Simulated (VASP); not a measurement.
Write the native input for VASP 6.6.1 that does the following.

| Property | Result |
| --- | --- |
| Task | single point |
| Functional | PBE |
| Dispersion | D3(BJ) |
| Potentials or basis | VASP PAW PBE potentials, release 64 (Zr_sv, S) |
| Cutoff | 400 eV |
| k mesh | 9 × 9 × 1 |
| Occupations | gaussian, width 0.02 eV |
| Spin | no spin polarisation |
| Dipole correction | yes |
| Further INCAR settings | ALGO = Normal; EDIFF = 1e-06; NBANDS = 19; NELMDL = -8 |

The structure of ZrS2 lies in POSCAR:

```
ZrS2
1.0
    3.6490000000      0.0000000000      0.0000000000
   -1.8245000000      3.1601266984      0.0000000000
    0.0000000000      0.0000000000     32.0000000000
Zr S
1 2
Direct
    0.0000000000      0.0000000000      0.5000000000
    0.3333333333      0.6666666667      0.5436093750
    0.6666666667      0.3333333333      0.4563906250
```

One way to write it, as run:

INCAR

```
SYSTEM = ZrS2
PREC     = Accurate       ! precision mode
ENCUT    = 400            ! plane-wave cutoff, eV
EDIFF    = 1E-6           ! SCF threshold, eV
ISMEAR   = 0              ! smearing method
SIGMA    = 0.02           ! smearing width, eV
LREAL    = .False.        ! projectors in reciprocal space
LASPH    = .True.         ! aspherical terms in the spheres
NELM     = 120            ! most SCF steps
ALGO     = Normal         ! electronic algorithm
ISIF     = 2              ! what is computed and relaxed
LWAVE    = .False.        ! write WAVECAR
LCHARG   = .False.        ! write CHGCAR
LDIPOL   = .True.       
IDIPOL   = 3            
DIPOL    = 0.5 0.5 0.500
GGA      = PE             ! functional
IVDW     = 12             ! dispersion correction
NBANDS   = 19             ! bands
GGA_COMPAT= .False.      
NELMDL   = -8
```

KPOINTS

```
regular mesh
0
Gamma
  9 9 1
  0 0 0
```

Potentials or basis: VASP PAW PBE potentials, release 64 (Zr_sv, S).

The run is started by

```bash
$ cat potpaw_PBE.64/Zr_sv/POTCAR potpaw_PBE.64/S/POTCAR > POTCAR
$ mpirun -np 1 vasp_std > vasp.out
```

Results of the run:

| Quantity | Value |
| --- | --- |
| Largest force | 0.747 eV/Å |
| Band gap on the k mesh | 1.32 eV (least direct gap 1.70 eV) |
| Dispersion energy per atom | -0.249 eV |

Wall time 2.5 min on 1 thread of Intel(R) Xeon(R) Platinum 8488C (Sapphire Rapids), on a shared host, peak memory 0.35 GiB.
